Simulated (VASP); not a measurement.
Wanted: the native input for a VASP 6.6.1 run.

```
Task                   : single point
Functional             : PBEsol
Potentials or basis    : VASP PAW PBE potentials, release 64 (Al, O)
Cutoff                 : 520 eV
k mesh                 : 1 × 1 × 1, shifted
Occupations            : fermi-dirac, width 0.05 eV
Spin                   : no spin polarisation
Dipole correction      : no
Further INCAR settings : LREAL = Auto; ALGO = Normal; EDIFF = 1e-06; NBANDS = 354; ISYM = -1
```

The structure of Al2O3 (a cell with a defect) lies in POSCAR:

```
Al2O3
1.0
    9.5478620000      0.0000000000      0.0000000000
   -4.7739310000      8.2686910000      0.0000000000
    0.0000000000      0.0000000000     13.0135760000
Al O
48 72
Direct
    0.3316940000      0.1665800000      0.1844820000
    0.3322890000      0.6667120000      0.1844870000
    0.8321830000      0.1670170000      0.1836450000
    0.8323420000      0.6672850000      0.1847110000
    0.1662650000      0.3332990000      0.0176700000
    0.1663860000      0.8351050000      0.0196700000
    0.6640910000      0.3337520000      0.0186260000
    0.6665250000      0.8337680000      0.0172310000
    0.1651270000      0.3330610000      0.3126650000
    0.1652190000      0.8331940000      0.3134560000
    0.6648120000      0.3322430000      0.3131490000
    0.6650090000      0.8337640000      0.3128550000
    0.1654690000      0.3321120000      0.5159530000
    0.1650500000      0.8334940000      0.5174390000
    0.6636300000      0.3403370000      0.5184970000
    0.6645650000      0.8332540000      0.5169690000
    0.9982910000      0.9994650000      0.3508330000
    0.9989710000      0.4995660000      0.3501180000
    0.4981910000      0.0001400000      0.3504850000
    0.4983340000      0.4998850000      0.3503870000
    0.9983770000      0.0003270000      0.1470000000
    0.9992970000      0.5006030000      0.1466710000
    0.4991240000      0.0003280000      0.1467290000
    0.4989640000      0.5000290000      0.1466470000
    0.0015620000      0.0051380000      0.6464540000
    0.0002530000      0.4956010000      0.6409660000
    0.4975180000      0.9984610000      0.6464430000
    0.5087020000      0.4997980000      0.6398960000
    0.0003010000      0.0023790000      0.8507190000
    0.0068110000      0.5048000000      0.8572100000
    0.4982800000      0.9967270000      0.8505910000
    0.4963870000      0.4988200000      0.8496420000
    0.8378720000      0.6796900000      0.6845100000
    0.3318030000      0.1671950000      0.6838910000
    0.3328320000      0.6645320000      0.6842630000
    0.8299750000      0.1655370000      0.6831250000
    0.3319220000      0.1661650000      0.4796470000
    0.3323920000      0.6666160000      0.4794100000
    0.8297200000      0.1663140000      0.4776540000
    0.8301170000      0.6653290000      0.4794150000
    0.3318830000      0.1671960000      0.9802550000
    0.3348900000      0.6685420000      0.9811160000
    0.8316430000      0.1670800000      0.9795180000
    0.8307150000      0.6656180000      0.9809720000
    0.1655020000      0.3349550000      0.8123900000
    0.1670230000      0.8349820000      0.8138340000
    0.6567450000      0.3245620000      0.8153860000
    0.6656040000      0.8331080000      0.8129540000
    0.1514320000      0.9999680000      0.2492430000
    0.1516970000      0.5000100000      0.2485320000
    0.6517620000      0.0001520000      0.2480740000
    0.6515410000      0.4999290000      0.2486560000
    0.3323220000      0.0140630000      0.0826780000
    0.3329020000      0.5141440000      0.0822810000
    0.8325520000      0.0144320000      0.0816220000
    0.8320860000      0.5137890000      0.0825000000
    0.9984030000      0.1527740000      0.2482440000
    0.9990230000      0.6530750000      0.2488180000
    0.4982200000      0.1523750000      0.2481980000
    0.4988050000      0.6529970000      0.2487270000
    0.3453760000      0.3471500000      0.2485060000
    0.3457830000      0.8469320000      0.2490070000
    0.8458840000      0.3472280000      0.2481400000
    0.8455590000      0.8472610000      0.2493120000
    0.1785930000      0.1664180000      0.0823080000
    0.1810200000      0.6675730000      0.0832780000
    0.6793760000      0.1671130000      0.0816390000
    0.6797080000      0.6677550000      0.0827950000
    0.1793430000      0.0142510000      0.5815070000
    0.1801930000      0.5126600000      0.5806170000
    0.6778150000      0.0121750000      0.5816560000
    0.1649950000      0.1797370000      0.4149350000
    0.1643180000      0.6796150000      0.4159220000
    0.6636090000      0.1802440000      0.4136590000
    0.6647960000      0.6804320000      0.4152890000
    0.0127560000      0.3325730000      0.4137730000
    0.0116590000      0.8325770000      0.4159060000
    0.5106960000      0.3322390000      0.4137710000
    0.5121720000      0.8333900000      0.4147490000
    0.0120590000      0.1819920000      0.9146160000
    0.0203710000      0.6861800000      0.9230690000
    0.5112210000      0.1772470000      0.9160510000
    0.5135350000      0.6808270000      0.9150680000
    0.9953400000      0.3504710000      0.7487510000
    0.0054910000      0.8578920000      0.7476630000
    0.4955220000      0.3453000000      0.7501610000
    0.4978020000      0.8445960000      0.7486170000
    0.4835510000      0.3181280000      0.0833090000
    0.4861690000      0.8202150000      0.0821510000
    0.9852470000      0.3204990000      0.0812820000
    0.9848180000      0.8205030000      0.0836370000
    0.4851250000      0.1665410000      0.5821480000
    0.4849180000      0.6663540000      0.5810040000
    0.9850840000      0.1675910000      0.5816210000
    0.9832660000      0.6664520000      0.5838780000
    0.3314420000      0.3185660000      0.5810400000
    0.3310530000      0.8182130000      0.5818530000
    0.8329900000      0.3151230000      0.5748890000
    0.8326110000      0.8208630000      0.5818280000
    0.3181610000      0.4861060000      0.4146990000
    0.3175380000      0.9854680000      0.4153690000
    0.8184320000      0.4870570000      0.4141190000
    0.8178230000      0.9859450000      0.4151410000
    0.8678960000      0.5633490000      0.7920480000
    0.3168230000      0.3327290000      0.9157960000
    0.3196440000      0.8335080000      0.9157180000
    0.8177230000      0.3340100000      0.9139760000
    0.8195310000      0.8326450000      0.9145360000
    0.3456350000      0.9997600000      0.7483980000
    0.3457080000      0.4996130000      0.7486000000
    0.8457680000      0.0008450000      0.7483320000
    0.7966710000      0.4485470000      0.7046230000
    0.1523320000      0.1569310000      0.7478870000
    0.1510880000      0.6519630000      0.7483740000
    0.6485670000      0.1465480000      0.7496160000
    0.6520670000      0.6528550000      0.7467650000
    0.1685750000      0.4874110000      0.9167140000
    0.1666170000      0.9883390000      0.9155470000
    0.6560790000      0.4816430000      0.9207660000
    0.6660900000      0.9855880000      0.9154250000
```

The input as run:

INCAR

```
SYSTEM = Al2O3
ALGO = Normal ; EDIFF = 1E-6
ENCUT = 520 ; GGA = PS
GGA_COMPAT = .FALSE. ; ISIF = 2
ISMEAR = -1 ; ISYM = -1
LASPH = .TRUE. ; LCHARG = .FALSE.
LREAL = Auto ; LWAVE = .FALSE.
NBANDS = 354 ; NELM = 120
PREC = Accurate ; SIGMA = 0.05
```

KPOINTS

```
explicit points
1
Reciprocal
  0.25000000   0.25000000   0.25000000 1
```

Potentials or basis: VASP PAW PBE potentials, release 64 (Al, O).

Launch:

```bash
$ cat potpaw_PBE.64/Al/POTCAR potpaw_PBE.64/O/POTCAR > POTCAR
$ mpirun -np 1 vasp_std > vasp.out
```

Results of the run:

```
Pressure               : 1.5 GPa
Largest force          : 0.235 eV/Å
Band gap on the k mesh : 2.27 eV
```

Caveat: the PAW data sets were made with another functional, which shifts forces and pressure a little.

Run time: 23 min on 1 thread of AMD EPYC 7R43 64-Core Processor (Zen 3), with other jobs on the host, peak memory 0.99 GiB.
